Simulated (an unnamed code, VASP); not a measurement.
Two plane-wave programs on Si

The input POSCAR:

```
Si
1.0
    5.4680853894      0.0000000000      0.0000000000
    0.0000000000      5.4680853894      0.0000000000
    0.0000000000      0.0000000000      5.4680853894
Si
8
Direct
    0.5000000000      0.5000000000      0.5000000000
    0.0000000000      0.0000000000      0.0000000000
    0.2500000000      0.0000000000      0.5000000000
    0.5000000000      0.2500000000      0.0000000000
    0.5000000000      0.7500000000      0.0000000000
    0.7500000000      0.0000000000      0.5000000000
    0.0000000000      0.5000000000      0.7500000000
    0.0000000000      0.5000000000      0.2500000000
```

Contents of INCAR.step1:

```
SYSTEM = Si
PREC = Accurate
ENCUT = 520
ISMEAR = 0
SIGMA = 0.1
LREAL = .FALSE.
LASPH = .TRUE.
NELM = 60
NBANDS = 26
GGA = PE
ALGO = Normal
EDIFF = 1E-4
LWAVE = .TRUE.
LCHARG = .FALSE.
```

Contents of INCAR.step2:

```
SYSTEM = Si
PREC = Accurate
ENCUT = 520
EDIFF = 1E-7
ISMEAR = 0
SIGMA = 0.1
LREAL = .FALSE.
LASPH = .TRUE.
NELM = 60
ALGO = Normal
ISIF = 2
LWAVE = .FALSE.
LCHARG = .FALSE.
METAGGA = R2SCAN
LMIXTAU = .TRUE.
NBANDS = 26
ISTART = 1
```

The input KPOINTS:

```
regular mesh
0
G
  4 4 4
  0 0 0
```

Input for the unnamed code:

```yaml
crystal:
  lattice:
    - [5.4680853894, 0.0, 0.0]
    - [0.0, 5.4680853894, 0.0]
    - [0.0, 0.0, 5.4680853894]
  atoms:
    - { symbol: Si, position: [0.5, 0.5, 0.5] }
    - { symbol: Si, position: [0.0, 0.0, 0.0] }
    - { symbol: Si, position: [0.25, 0.0, 0.5] }
    - { symbol: Si, position: [0.5, 0.25, 0.0] }
    - { symbol: Si, position: [0.5, 0.75, 0.0] }
    - { symbol: Si, position: [0.75, 0.0, 0.5] }
    - { symbol: Si, position: [0.0, 0.5, 0.75] }
    - { symbol: Si, position: [0.0, 0.5, 0.25] }
basis:
  ecutwfc: 500
kpoints:
  mp_grid: { grid: [4, 4, 4] }
hamiltonian:
  xc: r2scan
scf:
  occupations: { method: gaussian, width: 0.1 }
  lower_state_search: "off"
output:
  forces: true
  stress: true
  eigenvalues: true
```

Alike in both runs: task single point; functional r2SCAN; k mesh 4 × 4 × 4; occupations gaussian, width 0.1 eV; no spin polarisation.

|  | VASP | unnamed code |
| --- | --- | --- |
| version | VASP 6.6.1 | unnamed code |
| potentials or method | VASP PAW PBE potentials, release 64 (Si) | scalar-relativistic, plane waves, PAW |
| plane-wave cutoff (eV) | 520 | 500 |
| valence electrons in the cell | 32 | 32 |

|  | VASP | unnamed code | unnamed code less VASP |
| --- | --- | --- | --- |
| gap on the k mesh at the Fermi level (eV) | none | none | - |
| pressure (GPa) | -14.5 | -14.5 | -0.02 |

VASP's potentials were made for PBE, not for r2SCAN. A gap of «none» marks a metal or a gap that the smearing closes.
